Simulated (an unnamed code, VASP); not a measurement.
# Two plane-wave programs on NiO2

The input INCAR:

```
SYSTEM = NiO2
PREC = Accurate
ENCUT = 600
EDIFF = 1E-6
ISMEAR = 0
SIGMA = 0.05
LREAL = .False.
LASPH = .True.
NELM = 200
ALGO = Normal
ISIF = 2
LWAVE = .False.
LCHARG = .False.
ISPIN = 2
MAGMOM = 1 0 0
LORBIT = 11
LMAXMIX = 4
NBANDS = 22
GGA_COMPAT = .False.
```

File KPOINTS:

```
Automatic mesh
0
Gamma
  13 13 7
  0 0 0
```

POSCAR

```
NiO2
1.0
    2.7987818650      0.0000000000      0.0000000000
   -1.3993909325      2.4238161948      0.0000000000
    0.0000000000      0.0000000000      4.6182730000
Ni O
1 2
Direct
    0.0000000000      0.0000000000      0.5000000000
    0.3333333333      0.6666666667      0.2939610000
    0.6666666667      0.3333333333      0.7038736884
```

Input for the unnamed code:

```yaml
crystal:
  lattice:
    - [2.798781865, 0.0, 0.0]
    - [-1.3993909325, 2.4238161948, 0.0]
    - [0.0, 0.0, 4.618273]
  atoms:
    - { symbol: Ni, position: [0.0, 0.0, 0.5], spin: 1.0 }
    - { symbol: O, position: [0.3333333333, 0.6666666667, 0.293961] }
    - { symbol: O, position: [0.6666666667, 0.3333333333, 0.7038736884] }
magnetization:
  spin_polarized: true
hamiltonian:
  xc: lda
kpoints:
  mp_grid: { grid: [13, 13, 7] }
scf:
  occupations: { method: gaussian, width: 0.05 }
  convergence: { dr2_threshold: 1.0e-11 }
basis:
  ecutwfc: 600
output:
  forces: true
```

Alike in both runs: task single point; functional LDA; k mesh 13 × 13 × 7; occupations gaussian, width 0.05 eV; collinear spin.

|  | VASP | unnamed code |
| --- | --- | --- |
| version | VASP 6.6.1 | unnamed code |
| potentials or method | VASP PAW LDA potentials, release 64 (Ni, O), cutoff 600 eV | scalar-relativistic, plane waves, PAW |
| valence electrons in the cell | 22 | 30 |

|  | VASP | unnamed code | unnamed code less VASP |
| --- | --- | --- | --- |
| rms of the force components (eV/Å) | 0.342 | 0.377 | +0.0354 |
| net moment per atom (μB) | 0.00 | 0.00 | 0.000 |

LDA's correlation is that of Perdew and Zunger in VASP and of Perdew and Wang (1992) in the unnamed code. Atom by atom the forces differ by 0.036 eV/Å (rms over components). VASP's potentials hold 22 valence electrons a cell and the unnamed code's 30, so a difference there can come from the potentials and not from the codes. The unnamed code's warnings: seeded moment not kept.

Cost of the runs:

- unnamed code: 20 s of wall time on 2 threads of an Arm Neoverse V2, started by `dft run input.yaml --threads 2 --pin off --max-ram 6144MiB --backend cpu --events-out ev --progress --plain --runs-dir out`.

Each time is that of a single run on a shared host, so it is rough. A run may also have computed things that aren't shown. The unnamed code was a development build. These times show the scale of the cost.
